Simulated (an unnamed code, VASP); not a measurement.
# BeAl6: VASP beside the unnamed code

Contents of INCAR:

```
SYSTEM = BeAl6
  ALGO = Normal
  EDIFF = 1E-6
  EDIFFG = -0.025
  ENCUT = 600
  GGA = PE
  IBRION = 2
  ISIF = 3
  ISMEAR = 0
  LASPH = .TRUE.
  LCHARG = .FALSE.
  LREAL = .FALSE.
  LWAVE = .FALSE.
  NELM = 80
  NSW = 80
  PREC = Accurate
  SIGMA = 0.2
```

Contents of KPOINTS:

```
k-points
0
G
  4 4 4
  0 0 0
```

Contents of POSCAR:

```
BeAl6
1.0
    5.1418935642      0.0157014770      0.0296104023
    0.0157014770      5.3121951410      0.0725419033
    0.0296104023      0.0725419033      5.3658440449
Be Al
1 6
Direct
   -0.0157234652     -0.0161425275     -0.0025538466
    0.5045255814      0.0070199872      0.0044070492
   -0.0265091095      0.5380090837     -0.0058659512
    1.0057581261      0.0012115773      0.5000500897
    1.0293538877      0.4754298031      0.5160321970
    0.5061489617     -0.0147564670      0.4992696740
    0.4964460178      0.5092285432     -0.0113392120
```

Input for the unnamed code:

```yaml
crystal:
  lattice:
    - [5.1418935642, 0.015701477, 0.0296104023]
    - [0.015701477, 5.312195141, 0.0725419033]
    - [0.0296104023, 0.0725419033, 5.3658440449]
  atoms:
    - { symbol: Be, position: [-0.0157234652, -0.0161425275, -0.0025538466] }
    - { symbol: Al, position: [0.5045255814, 0.0070199872, 0.0044070492] }
    - { symbol: Al, position: [-0.0265091095, 0.5380090837, -0.0058659512] }
    - { symbol: Al, position: [1.0057581261, 0.0012115773, 0.5000500897] }
    - { symbol: Al, position: [1.0293538877, 0.4754298031, 0.516032197] }
    - { symbol: Al, position: [0.5061489617, -0.014756467, 0.499269674] }
    - { symbol: Al, position: [0.4964460178, 0.5092285432, -0.011339212] }
basis:
  ecutwfc: 420
kpoints:
  mp_grid: { grid: [4, 4, 4] }
hamiltonian:
  xc: pbe
scf:
  occupations: { method: gaussian, width: 0.2 }
  lower_state_search: "off"
output:
  forces: true
  stress: true
  eigenvalues: true
relax:
  adjacent_minimum: "off"
  f_tol: 0.025
  max_steps: 60
  cell: { stress_tol: 0.25 }
```

Change from the starting cell: cell x1, atoms moved at random (sigma 0.1 Å) and cell strained at random (1.5 %), then relaxed without symmetry.

Alike in both runs: task relaxation of cell and atoms; functional PBE; k mesh 4 × 4 × 4; occupations gaussian, width 0.2 eV; no spin polarisation.

|  | VASP | unnamed code |
| --- | --- | --- |
| version | VASP 6.6.1 | unnamed code |
| potentials or method | VASP PAW PBE potentials, release 64 (Be, Al) | scalar-relativistic, plane waves, PAW |
| plane-wave cutoff (eV) | 600 | 420 |
| valence electrons in the cell | 20 | 20 |

|  | VASP | unnamed code | unnamed code less VASP |
| --- | --- | --- | --- |
| gap on the k mesh at the Fermi level, each at its own relaxed structure (eV) | none | none | - |
| relaxed volume (Å³/atom) | 16.51 | 16.81 | +0.300 |
| relaxed length of the cell vector where the two differ most in proportion (Å) | 5.198 | 4.464 | -0.7335 |

A gap of «none» marks a metal or a gap that the smearing closes. One of these differences is far larger than is usual between the two programs; its cause wasn't traced.

Noted on VASP's run: the volume moved by over 15 %.

Run times:

- unnamed code: 184 s of wall time on 1 thread of an Intel Xeon Platinum 8488C (Sapphire Rapids), started by `dft run input.yaml --threads 1 --pin off --max-ram 2048MiB --backend cpu --events-out ev --progress --plain --runs-dir out`.

Each time is that of a single run on a shared host, so it is rough. The unnamed code's time covers its whole relaxation, of 22 steps. The unnamed code was a development build.
